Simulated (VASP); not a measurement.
**Cr: single point with LDA**

The system is Cr.

```xyz
2
Lattice="2.4325 0.0000 0.0000 -1.2163 2.1066 0.0000 0.0000 0.0000 3.9526" Properties=species:S:1:pos:R:3 pbc="T T T"
Cr    0.0000    1.4044    0.9881
Cr    1.2163    0.7022    2.9644
```

This isn't the form of Cr at room conditions, which is bcc.

```
Program                : VASP 6.6.1
Task                   : single point
Functional             : LDA
Potentials or basis    : VASP PAW LDA potentials, release 64 (Cr_pv)
Cutoff                 : 520 eV
k mesh                 : 12 × 12 × 7
Occupations            : fermi-dirac, width 0.03 eV
Spin                   : no spin polarisation
Dipole correction      : no
Further INCAR settings : ALGO = Normal; EDIFF = 1e-06; NBANDS = 19
```

* Pressure: 31.2 GPa
* Band gap on the k mesh: zero (bands 12 and 13 overlap by 1.67 eV)

Stress tensor (GPa, compression positive):
```
27.73  0.00  0.00
 0.00 27.73  0.00
 0.00  0.00 38.17
```

Levels at points of the mesh, in eV from the Fermi level:
| k point | band 10 | band 11 | band 12 | band 13 | band 14 | band 15 |
| --- | --- | --- | --- | --- | --- | --- |
| (0.00, 0.00, 0.00) | -0.58 | -0.58 | 0.04 | 0.04 | 0.76 | 0.76 |
| (0.50, 0.00, 0.00) | -0.82 | -0.80 | -0.52 | 0.16 | 3.08 | 3.25 |

It took 11 s on 1 thread of Intel(R) Xeon(R) 6975P-C (Granite Rapids), with other jobs on the host, peak memory 0.13 GiB.

Caveat: the cell stands under pressure; the run has no spin polarisation. Spin polarisation is off, so any magnetic state and its effect on volume and gap are missing.
